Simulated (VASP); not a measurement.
# Bi2TeSe2 (R-3m) in VASP: further runs, part 2 of 2

VASP 6.6.1.

**3. Single point, r2SCAN (strain -0.015 along x and y, -0.015 along z)**

POSCAR

```
Bi2TeSe2
1.0
    2.0601287233      1.1894158729      9.5666450500
   -2.0601287233      1.1894158729      9.5666450500
    0.0000000000     -2.3788317459      9.5666450500
Bi Te Se
2 1 2
Direct
    0.3980600000      0.3980600000      0.3980600000
    0.6019400000      0.6019400000      0.6019400000
    0.0000000000      0.0000000000      0.0000000000
    0.2116000000      0.2116000000      0.2116000000
    0.7884000000      0.7884000000      0.7884000000
```

INCAR.step1

```
SYSTEM = Bi2TeSe2
ALGO = Normal
EDIFF = 1E-4
ENCUT = 520
GGA = PE
ISMEAR = 0
LASPH = .True.
LCHARG = .False.
LREAL = .False.
LWAVE = .True.
NBANDS = 32
NELM = 100
PREC = Accurate
SIGMA = 0.05
```

INCAR.step2

```
SYSTEM = Bi2TeSe2
ALGO = Normal
EDIFF = 1E-6
ENCUT = 520
ISIF = 2
ISMEAR = 0
ISTART = 1
LASPH = .True.
LCHARG = .False.
LMIXTAU = .True.
LREAL = .False.
LWAVE = .False.
METAGGA = R2SCAN
NBANDS = 32
NELM = 100
PREC = Accurate
SIGMA = 0.05
```

KPOINTS

```
k-points
0
Gamma
  6 6 6
  0 0 0
```

Potentials or basis: VASP PAW PBE potentials, release 64 (Bi_d, Te, Se).

Command:

```
$ cat potpaw_PBE.64/Bi_d/POTCAR potpaw_PBE.64/Te/POTCAR potpaw_PBE.64/Se/POTCAR > POTCAR
$ cp INCAR.step1 INCAR
$ mpirun -np 1 vasp_std > vasp.out
$ cp INCAR.step2 INCAR
$ mpirun -np 1 vasp_std > vasp.out
```

OUTCAR:

```text
SYSTEM = Bi2TeSe2
   EDIFF = 1E-6
   ENCUT = 520
   ISIF = 2
   ISMEAR = 0
   ISTART = 1
   LASPH = .True.
   LREAL = .False.
   METAGGA = R2SCAN
   NELM = 100
   PREC = Accurate

 ion  position               nearest neighbor table
   1  0.398  0.398  0.398-   5 2.89   5 2.89   5 2.89   3 3.02   3 3.02   3 3.02
   2  0.602  0.602  0.602-   4 2.89   4 2.89   4 2.89   3 3.02   3 3.02   3 3.02
   3  0.000  0.000  0.000-   2 3.02   1 3.02   2 3.02   2 3.02   1 3.02   1 3.02
   4  0.212  0.212  0.212-   2 2.89   2 2.89   2 2.89
   5  0.788  0.788  0.788-   1 2.89   1 2.89   1 2.89

  LATTYP: Found a trigonal (rhomboedric) cell.
 ALAT       =     9.8579682485
 COS(alpha) =     0.9126538273

  Lattice vectors:

 A1 = (   2.0601287233,   1.1894158729,   9.5666450500)
 A2 = (  -2.0601287233,   1.1894158729,   9.5666450500)
 A3 = (   0.0000000000,  -2.3788317459,   9.5666450500)

Analysis of symmetry for initial positions (statically):
=====================================================================
 Subroutine PRICEL returns:
 Original cell was already a primitive cell.

 Routine SETGRP: Setting up the symmetry group for a
 trigonal (rhombohedral) supercell.

 Subroutine GETGRP returns: Found 12 space group operations
 (whereof 12 operations were pure point group operations)
 out of a pool of 12 trial point group operations.

The static configuration has the point symmetry D_3d.

Analysis of symmetry for dynamics (positions and initial velocities):
=====================================================================
 Subroutine PRICEL returns:
 Original cell was already a primitive cell.

 Routine SETGRP: Setting up the symmetry group for a
 trigonal (rhombohedral) supercell.

 Subroutine GETGRP returns: Found 12 space group operations
 (whereof 12 operations were pure point group operations)
 out of a pool of 12 trial point group operations.

The dynamic configuration has the point symmetry D_3d.

 Subroutine INISYM returns: Found 12 space group operations
 (whereof 12 operations are pure point group operations),
 and found     1 'primitive' translations

----------------------------------------------------------------------------------------

                                     Primitive cell

  volume of cell :     140.6498

  direct lattice vectors                    reciprocal lattice vectors
     2.060128723  1.189415873  9.566645050     0.242703281  0.140124805  0.034843284
    -2.060128723  1.189415873  9.566645050    -0.242703281  0.140124805  0.034843284
     0.000000000 -2.378831746  9.566645050     0.000000000 -0.280249609  0.034843284

  length of vectors
     9.857968248  9.857968248  9.857968248     0.282407326  0.282407326  0.282407326

  position of ions in fractional coordinates (direct lattice)
     0.398060000  0.398060000  0.398060000
     0.601940000  0.601940000  0.601940000
     0.000000000  0.000000000  0.000000000
     0.211600000  0.211600000  0.211600000
     0.788400000  0.788400000  0.788400000

  ion indices of the primitive-cell ions
   primitive index   ion index
                 1           1
                 2           2
                 3           3
                 4           4
                 5           5

[... 29 lines left out ...]
  0.166667  0.000000  0.000000      6.000000
  0.333333 -0.000000  0.000000      6.000000
  0.500000 -0.000000  0.000000      3.000000
  0.166667  0.166667  0.000000      6.000000
  0.333333  0.166667  0.000000     12.000000
[... 16 lines left out ...]
  0.500000  0.500000  0.166667      6.000000
 -0.333333  0.500000  0.166667     12.000000
 [... further k-points ...]
   k-points           NKPTS =     32   k-points in BZ     NKDIM =     32   number of bands    NBANDS=     32
   number of dos      NEDOS =    301   number of ions     NIONS =      5
   total plane-waves  NPLWV = 512000
   dimension x,y,z NGX =    80 NGY =   80 NGZ =   80
   dimension x,y,z NGXF=   160 NGYF=  160 NGZF=  160
   ions per type =               2   1   2
   NGX,Y,Z   is equivalent  to a cutoff of  13.49, 13.49, 13.49 a.u.
   NGXF,Y,Z  is equivalent  to a cutoff of  26.98, 26.98, 26.98 a.u.
 SYSTEM =  Bi2TeSe2
   PREC   = accura    normal or accurate (medium, high low for compatibility)
   ISTART =      1    job   : 0-new  1-cont  2-samecut
   ICHARG =      0    charge: 1-file 2-atom 10-const
   ISPIN  =      1    spin polarized calculation?
   LNONCOLLINEAR =      F non collinear calculations
   LSORBIT =      F    spin-orbit coupling
   LASPH  =      T    aspherical Exc in radial PAW
   ENCUT  =  520.0 eV  38.22 Ry    6.18 a.u.  18.33 18.33 18.33*2*pi/ulx,y,z
   NELM   =    100;   NELMIN=  2; NELMDL=  0     # of ELM steps
   EDIFF  = 0.1E-05   stopping-criterion for ELM
   LREAL  =      F    real-space projection
   EDIFFG = 0.1E-04   stopping-criterion for IOM
   NSW    =      0    number of steps for IOM
   IBRION =     -1    ionic relax: 0-MD 1-quasi-New 2-CG
   NFREE  =      0    steps in history (QN), initial steepest desc. (CG)
   ISIF   =      2    stress and relaxation
   ISYM   =      2    0-nonsym 1-usesym 2-fastsym
   POTIM  = 0.5000    time-step for ionic-motion
   TEBEG  =    0.0;   TEEND  =   0.0 temperature during run
   PSTRESS=    0.0 pullay stress
   NELECT =      48.0000    total number of electrons
   NUPDOWN=      -1.0000    fix difference up-down
   EMIN   =  10.00;   EMAX   =-10.00  energy-range for DOS
   EFERMI =   0.00;   METHOD = LEGACY
   ISMEAR =     0;   SIGMA  =   0.05  broadening in eV -4-tet -1-fermi 0-gaus
   EFERMI_NEDOS =   21; number of points for ismear=-14 and -15
   IALGO  =     38    algorithm
   IMIX   =      4    mixing-type and parameters
     AMIX     =   0.40;   BMIX     =  1.00
     AMIX_MAG =   1.60;   BMIX_MAG =  1.00
  volume/ion in A,a.u.               =      28.13       189.83
  Fermi-wavevector in a.u.,A,eV,Ry     =   1.144043  2.161927 17.807764  1.308834
  Thomas-Fermi vector in A             =   2.280736
   LORBIT       =      0    0 simple, 1 ext, 2 COOP (PROOUT), +10 PAW based schemes
   METAGGA = R2SCAN    functional components
   LHFCALC =     F    Hartree Fock is set to
   AEXX    =    0.0000 exact exchange contribution
   IVDW    =     0    specifies the selected vdW correction
   LEPSILON=     F    determine dielectric tensor
   LRPA    =     F    only Hartree local field effects (RPA)
 non-spin polarized calculation
 Gauss-broadening in eV      SIGMA  =   0.05
  energy-cutoff  :      520.00
  volume of cell :      140.65
 maximum number of plane-waves:      3839
 NGX is ok and might be reduce to    80

 number of electron      48.0000005 magnetization

 Free energy of the ion-electron system (eV)
  ---------------------------------------------------
  ext. energy  EPLUGINS =         0.00000000
  ---------------------------------------------------
  free energy    TOTEN  =      -172.02521553 eV

  energy without entropy =     -172.02521553  energy(sigma->0) =     -172.02521553

 E-fermi :   6.2718     XC(G=0): -10.3006

 val. band max:        6.0659244788   @ k =   0.0000   0.0000   0.0000
 cond. band min:       6.7960178055   @ k =   0.0000   0.0000   0.0000
 fundamental gap:      0.7300933267
 Fermi energy:         6.2717977376

 k-point     1 :       0.0000    0.0000    0.0000
  band No.  band energies     occupation
      1     -17.9201      2.00000
      2     -17.9201      2.00000
      3     -17.9136      2.00000
      4     -17.9136      2.00000
      5     -17.8971      2.00000
      6     -17.8937      2.00000
[... 829 lines left out ...]
     31      11.9488      0.00000
     32      12.6989      0.00000

 [... further k-points ...]

------------------------ aborting loop because EDIFF is reached ----------------------------------------

  FORCE on cell =-STRESS in cart. coord.  units (eV):
  Direction    XX          YY          ZZ          XY          YZ          ZX
  --------------------------------------------------------------------------------------
  -------------------------------------------------------------------------------------
  Total        6.4067144      6.4067144      6.9213464      0.0000000     -0.0000000      0.0000000
  in kB       72.9805187     72.9805186     78.8428232      0.0000000     -0.0000000      0.0000000
  external PRESSURE =      74.9346202 kB  Pullay stress =       0.0000000 kB

 VOLUME and BASIS-vectors are now :
 -----------------------------------------------------------------------------
  energy-cutoff  :      520.00
  volume of cell :      140.65
      direct lattice vectors                 reciprocal lattice vectors
     2.060128723  1.189415873  9.566645050     0.242703281  0.140124805  0.034843284
    -2.060128723  1.189415873  9.566645050    -0.242703281  0.140124805  0.034843284
     0.000000000 -2.378831746  9.566645050     0.000000000 -0.280249609  0.034843284

 POSITION                                       TOTAL-FORCE (eV/Angst)
 -----------------------------------------------------------------------------------
      0.00000     -0.00000     11.42430         0.000000     -0.000000      2.125666
      0.00000     -0.00000     17.27564         0.000000      0.000000     -2.125666
      0.00000      0.00000      0.00000         0.000000     -0.000000      0.000000
      0.00000     -0.00000      6.07291         0.000000     -0.000000      0.393087
      0.00000     -0.00000     22.62703         0.000000      0.000000     -0.393087
 -----------------------------------------------------------------------------------
    total drift:                               -0.000000     -0.000000     -0.000000

  FREE ENERGIE OF THE ION-ELECTRON SYSTEM (eV)
  ---------------------------------------------------
  free  energy   TOTEN  =      -172.0252155251 eV

  energy  without entropy=     -172.0252155251  energy(sigma->0) =     -172.02521553
```

It took 38 min on 1 thread of Intel Xeon 6975P-C (Granite Rapids), shared host; peak memory 1.1 GiB.

Results:

```yaml
Free_energy: -172.0252 eV
Pressure: 7.5 GPa
Largest_force: 2.126 eV/Å
Band_gap_on_the_k_mesh: 0.73 eV
```

Forces on the atoms (eV/Å):
```
Bi   0.000  0.000  2.126
Bi   0.000  0.000 -2.126
Te   0.000  0.000  0.000
Se   0.000  0.000  0.393
Se   0.000  0.000 -0.393
```

Stress tensor (GPa, compression positive):
```
7.30 0.00 0.00
0.00 7.30 0.00
0.00 0.00 7.88
```

Levels at points of the mesh, in eV from the valence-band top:
| k point | band 22 | band 23 | band 24 | band 25 | band 26 | band 27 |
| --- | --- | --- | --- | --- | --- | --- |
| (0.00, 0.00, 0.00) | -1.23 | -1.23 | 0.00 | 0.73 | 1.00 | 1.00 |
| (0.50, 0.00, 0.00) | -2.41 | -1.28 | -0.57 | 1.08 | 1.52 | 2.98 |
| (0.50, 0.50, 0.00) | -1.96 | -1.84 | -1.04 | 1.47 | 2.01 | 2.17 |
| (0.50, 0.50, 0.50) | -1.50 | -1.28 | -0.42 | 1.12 | 1.29 | 1.29 |

Caveat: the cell differs from its parent crystal (strain -0.015 along x and y, -0.015 along z); the cell stands under pressure; the PAW data sets were made with another functional, which shifts forces and pressure a little; spin-orbit coupling is left out, which moves the levels of the heavy elements.

**4. Single point, r2SCAN (strain -0.030 along x and y, +0.030 along z)**

Changes to POSCAR since step 3:

```diff
@@ -2,5 +2,5 @@
 1.0
-    2.0601287233      1.1894158729      9.5666450500
-   -2.0601287233      1.1894158729      9.5666450500
-    0.0000000000     -2.3788317459      9.5666450500
+    2.0287562046      1.1713029409     10.0036999000
+   -2.0287562046      1.1713029409     10.0036999000
+    0.0000000000     -2.3426058817     10.0036999000
 Bi Te Se
```

INCAR.step1

```
SYSTEM = Bi2TeSe2
  PREC = Accurate
  ENCUT = 520
  ISMEAR = 0
  SIGMA = 0.05
  LREAL = .FALSE.
  LASPH = .TRUE.
  NELM = 60
  NBANDS = 32
  GGA = PE
  ALGO = Normal
  EDIFF = 1E-4
  LWAVE = .TRUE.
  LCHARG = .FALSE.
```

INCAR.step2

```
SYSTEM = Bi2TeSe2
  PREC = Accurate
  ENCUT = 520
  EDIFF = 1E-7
  ISMEAR = 0
  SIGMA = 0.05
  LREAL = .FALSE.
  LASPH = .TRUE.
  NELM = 60
  ALGO = Normal
  ISIF = 2
  LWAVE = .FALSE.
  LCHARG = .FALSE.
  METAGGA = R2SCAN
  LMIXTAU = .TRUE.
  NBANDS = 32
  ISTART = 1
```

KPOINTS

```
Automatic mesh
0
G
  6 6 6
  0 0 0
```

Command:

```
$ cat potpaw_PBE.64/Bi_d/POTCAR potpaw_PBE.64/Te/POTCAR potpaw_PBE.64/Se/POTCAR > POTCAR
$ cp INCAR.step1 INCAR
$ mpirun -np 1 vasp_std > vasp.out
$ cp INCAR.step2 INCAR
$ mpirun -np 1 vasp_std > vasp.out
```

Run time: 37 min. Hardware: 1 thread of Intel Xeon 6975P-C (Granite Rapids), shared host; peak memory 1.2 GiB.

It converged, with:

- Free energy: -172.0844 eV
- Pressure: 6.1 GPa
- Largest force: 2.138 eV/Å
- Band gap on the k mesh: 0.91 eV (least direct gap 0.95 eV)

Forces in eV/Å, atoms in the order of the input:
```
Bi   0.000  0.000  2.138
Bi   0.000  0.000 -2.138
Te   0.000  0.000  0.000
Se   0.000  0.000  0.726
Se   0.000  0.000 -0.726
```

Stress tensor (GPa, compression positive):
```
6.76 0.00 0.00
0.00 6.76 0.00
0.00 0.00 4.66
```

Levels at points of the mesh, in eV from the valence-band top:
```tsv
k point	band 21	band 22	band 23	band 24	band 25	band 26	band 27	band 28
(0.00, 0.00, 0.00)	-1.76	-1.18	-1.18	0.00	0.95	1.10	1.10	2.57
(0.50, 0.00, 0.00)	-2.99	-2.70	-1.39	-0.80	0.96	1.35	2.32	3.26
(0.50, 0.50, 0.00)	-2.29	-2.07	-1.85	-1.53	0.91	1.85	1.89	3.10
(0.50, 0.50, 0.50)	-1.40	-1.40	-1.25	-0.60	1.30	1.32	1.32	2.38
```

Caveat: the cell differs from its parent crystal (strain -0.030 along x and y, +0.030 along z); the cell stands under pressure; the PAW data sets were made with another functional, which shifts forces and pressure a little; spin-orbit coupling is left out, which moves the levels of the heavy elements. A k mesh can miss the band edges.

**5. Single point, r2SCAN (strain +0.000 along x and y, -0.030 along z)**

Changes to POSCAR since step 4:

```diff
@@ -2,5 +2,5 @@
 1.0
-    2.0287562046      1.1713029409     10.0036999000
-   -2.0287562046      1.1713029409     10.0036999000
-    0.0000000000     -2.3426058817     10.0036999000
+    2.0915012419      1.2075288050      9.4209601000
+   -2.0915012419      1.2075288050      9.4209601000
+    0.0000000000     -2.4150576100      9.4209601000
 Bi Te Se
```

INCAR.step1

```
ALGO = Normal ; EDIFF = 1E-4
ENCUT = 520 ; GGA = PE
ISMEAR = 0 ; LASPH = T
LCHARG = F ; LREAL = F
LWAVE = T ; NBANDS = 32
NELM = 80 ; PREC = Accurate
SIGMA = 0.05
```

INCAR.step2

```
ALGO = Normal ; EDIFF = 1E-7
ENCUT = 520 ; ISIF = 2
ISMEAR = 0 ; ISTART = 1
LASPH = T ; LCHARG = F
LMIXTAU = T ; LREAL = F
LWAVE = F ; METAGGA = R2SCAN
NBANDS = 32 ; NELM = 80
PREC = Accurate ; SIGMA = 0.05
```

KPOINTS

```
k-points
0
Gamma
  6 6 6
```

Command:

```
$ cat potpaw_PBE.64/Bi_d/POTCAR potpaw_PBE.64/Te/POTCAR potpaw_PBE.64/Se/POTCAR > POTCAR
$ cp INCAR.step1 INCAR
$ mpirun -np 1 vasp_std > vasp.out
$ cp INCAR.step2 INCAR
$ mpirun -np 1 vasp_std > vasp.out
```

Wall time 27 min (1 thread of Intel Xeon 6975P-C (Granite Rapids), shared host); peak memory 0.9 GiB.

The run converged. Its results:

- Free energy: -172.0962 eV
- Pressure: 6.3 GPa
- Largest force: 2.066 eV/Å
- Band gap on the k mesh: 0.64 eV

Forces on the atoms (eV/Å):
```
Bi   0.000  0.000  2.066
Bi   0.000  0.000 -2.066
Te   0.000  0.000  0.000
Se   0.000  0.000  0.395
Se   0.000  0.000 -0.395
```

Stress tensor (GPa, compression positive):
```
5.72 0.00 0.00
0.00 5.72 0.00
0.00 0.00 7.35
```

Levels at points of the mesh, in eV from the valence-band top:
```csv
k point,band 20,band 21,band 22,band 23,band 24,band 25,band 26,band 27,band 28,band 29
"(0.00, 0.00, 0.00)",-1.82,-1.82,-1.17,-1.17,0.00,0.64,1.00,1.00,2.43,2.95
"(0.50, 0.00, 0.00)",-3.00,-2.97,-2.16,-1.14,-0.44,1.15,1.63,3.27,3.76,3.96
"(0.50, 0.50, 0.00)",-2.52,-1.87,-1.84,-1.73,-0.75,1.78,2.10,2.31,3.46,3.80
"(0.50, 0.50, 0.50)",-1.58,-1.47,-1.47,-1.30,-0.34,1.07,1.31,1.31,2.15,2.61
```

Caveat: the cell differs from its parent crystal (strain +0.000 along x and y, -0.030 along z); the cell stands under pressure; the PAW data sets were made with another functional, which shifts forces and pressure a little; spin-orbit coupling is left out, which moves the levels of the heavy elements. A k mesh can miss the band edges.

**6. Summary**

| cell | gap on the mesh (eV) | pressure (GPa) | largest force (eV/Å) |
| --- | --- | --- | --- |
| a = 10.133 Å, angles 23.1°, 5 atoms | 0.89 | 7.4 | 2.16 |
| a = 9.858 Å, angles 24.1°, 5 atoms | 0.73 | 7.5 | 2.13 |
| a = 10.274 Å, angles 22.8°, 5 atoms | 0.91 | 6.1 | 2.14 |
| a = 9.726 Å, angles 24.8°, 5 atoms | 0.64 | 6.3 | 2.07 |

Alike in all rows: task single point; level r2SCAN; potentials or basis VASP PAW PBE potentials, release 64 (Bi_d, Te, Se); no spin polarisation; k mesh 6 × 6 × 6; cutoff (eV) 520; smearing gaussian 0.05 eV.

Caveats: the cell stands under pressure; the PAW data sets were made with another functional, which shifts forces and pressure a little; spin-orbit coupling is left out, which moves the levels of the heavy elements.

Absolute energies hang on the potentials; compare differences alone.
